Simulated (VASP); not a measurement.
Input of a VASP 6.6.1 run:

INCAR

```
SYSTEM = GaGe3
PREC     = Accurate       ! precision mode
ENCUT    = 600            ! plane-wave cutoff, eV
EDIFF    = 1E-8           ! SCF threshold, eV
ISMEAR   = -1             ! smearing method
SIGMA    = 0.05           ! smearing width, eV
LREAL    = .FALSE.        ! projectors in reciprocal space
LASPH    = .TRUE.         ! aspherical terms in the spheres
NELM     = 80             ! most SCF steps
ALGO     = Normal         ! electronic algorithm
ISIF     = 3              ! what is computed and relaxed
LWAVE    = .FALSE.        ! write WAVECAR
LCHARG   = .FALSE.        ! write CHGCAR
GGA      = PS             ! functional
NBANDS   = 36             ! bands
IBRION   = 6              ! ionic algorithm
NFREE    = 2            
POTIM    = 0.015          ! step
NSW      = 1              ! ionic steps
```

Contents of KPOINTS:

```
Automatic mesh
0
G
  6 6 6
  0 0 0
```

Contents of POSCAR:

```
GaGe3
1.0
    4.2784660000      0.0000000000      0.0000000000
    0.0000000000      4.2784660000      0.0000000000
    0.0000000000      0.0000000000      4.2784660000
Ge Ga
3 1
Direct
    0.5000000000      0.5000000000      0.0000000000
    0.5000000000      0.0000000000      0.5000000000
    0.0000000000      0.5000000000      0.5000000000
    0.0000000000      0.0000000000      0.0000000000
```

Potentials or basis: VASP PAW PBE potentials, release 64 (Ge_d, Ga_d).

The run is started by

```sh
$ cat potpaw_PBE.64/Ge_d/POTCAR potpaw_PBE.64/Ga_d/POTCAR > POTCAR
$ mpirun -np 1 vasp_std > vasp.out
```

Q: What does it give for the elastic constants C11, C12, C44?

A: 7, 71, -2 GPa.

Q: What does it give for the Voigt bulk modulus?

A: 50 GPa.

Q: Estimate the most unstable mode.

A: 82i cm⁻¹.

Q: What does it give for the highest phonon frequency at Γ?

A: 120 cm⁻¹.

Phonon frequencies in cm⁻¹ (negative: imaginary):
| q point | frequencies |
| --- | --- |
| (0.000, 0.000, 0.000) | -82 -82 -82 -38 -38 -38 1 1 1 120 120 120 |

On the elastic constants: the cell is under a tension of 3.4 GPa (a pressure of −3.4 GPa), the mean of the first three numbers on OUTCAR's first "in kB" line. By the convention of its IBRION = 6 tables, VASP leaves the pressure out of the nine constants of the upper-left block (C11, C12, …, C33). The slopes of stress against strain, which give the moduli and decide stability, include it. So 3.4 GPa was taken from those nine, and the others, such as C44, are unchanged. That makes C11 7 GPa in place of 11, and the Voigt bulk modulus 50 GPa in place of 53.

Caveat: the cell is under stress, which shifts elastic constants; some modes are imaginary; the elastic tensor has a negative eigenvalue, so either the cell is unstable as it stands or the mesh is too thin; the PAW data sets were made with another functional, which shifts forces and pressure a little.

The PBEsol elastic-constant run behind this (4 atoms in its input) took 50 min (wall time) on one MPI rank of virtual AMD Turin. The host was shared with other jobs.
